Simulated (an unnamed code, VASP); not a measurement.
EuS: VASP beside the unnamed code

File INCAR:

```
SYSTEM = EuS
PREC     = Accurate       ! precision mode
ENCUT    = 600            ! plane-wave cutoff, eV
EDIFF    = 1E-6           ! SCF threshold, eV
ISMEAR   = -1             ! smearing method
SIGMA    = 0.08           ! smearing width, eV
LREAL    = .False.        ! projectors in reciprocal space
LASPH    = .True.         ! aspherical terms in the spheres
NELM     = 200            ! most SCF steps
ALGO     = Normal         ! electronic algorithm
ISIF     = 2              ! what is computed and relaxed
LWAVE    = .False.        ! write WAVECAR
LCHARG   = .True.         ! write CHGCAR
ISPIN    = 2              ! spin polarisation
MAGMOM   = 7 0            ! initial moments
LORBIT   = 11             ! projections on sites
LMAXMIX  = 6              ! l up to which the mixer works
GGA      = PE             ! functional
LELF     = .True.         ! ELF
LVHAR    = .True.       
NBANDS   = 22             ! bands
GGA_COMPAT= .False.
```

The input KPOINTS:

```
regular mesh
0
Gamma
  10 10 10
  0 0 0
```

Contents of POSCAR:

```
EuS
1.0
    0.0000000000      2.9242242639      2.9242242639
    2.9242242639      0.0000000000      2.9242242639
    2.9242242639      2.9242242639      0.0000000000
Eu S
1 1
Direct
    0.0000000000      0.0000000000      0.0000000000
    0.5000000000      0.5000000000      0.5000000000
```

Input for the unnamed code:

```yaml
crystal:
  lattice:
    - [0.0, 2.9242242639, 2.9242242639]
    - [2.9242242639, 0.0, 2.9242242639]
    - [2.9242242639, 2.9242242639, 0.0]
  atoms:
    - { symbol: Eu, position: [0.0, 0.0, 0.0], spin: 7.0 }
    - { symbol: S, position: [0.5, 0.5, 0.5] }
magnetization:
  spin_polarized: true
kpoints:
  mp_grid: { grid: [10, 10, 10] }
  band_path:
    path:
      - [0.0, 0.0, 0.0]
      - [0.5, 0.0, 0.5]
      - [0.625, 0.25, 0.625]
      - [0.375, 0.375, 0.75]
      - [0.0, 0.0, 0.0]
      - [0.5, 0.5, 0.5]
      - [0.5, 0.25, 0.75]
      - [0.5, 0.0, 0.5]
    npoints: 14
scf:
  occupations: { method: fermi_dirac, width: 0.08 }
hamiltonian:
  xc: pbe
  pseudopotentials: { kind: all_electron, lapw: { basis_error: 0.00025 } }
output:
  forces: true
  stress: true
  eigenvalues: true
  populations: true
  dos: { projected: true, de: 0.2, e_range: [-14, 8] }
```

Alike in both runs: task single point; functional PBE; k mesh 10 × 10 × 10; occupations fermi-dirac, width 0.08 eV; collinear spin.

```csv
,VASP,unnamed code
version,VASP 6.6.1,unnamed code
potentials or method,"VASP PAW PBE potentials, release 64 (Eu, S), cutoff 600 eV","all-electron LAPW, scalar-relativistic"
```

The unnamed code gave:

- pressure (GPa): 0.1
- net moment per atom (μB): 3.48
- size of the moment on the site where the two differ most (μB): 6.87

**Question.** Estimate VASP's values.

**Answer.** Pressure (GPa): -0.2; net moment per atom (μB): 3.47; size of the moment on the site where the two differ most (μB): 6.56.

Site moments also hang on the region over which each program counts them. The unnamed code ran all-electron here, and VASP with PAW potentials.

Neither program's run includes spin-orbit coupling.

How long it took:

- unnamed code: 81 s of wall time on 1 thread (processor not recorded), started by `dft run input.yaml --threads 1 --pin off --max-ram 3072MiB --backend cpu --events-out ev --progress --plain --runs-dir out`.

Each run was timed once on a host shared with other jobs, which can slow it. A run may also have computed things that aren't shown. The unnamed code was a development build.
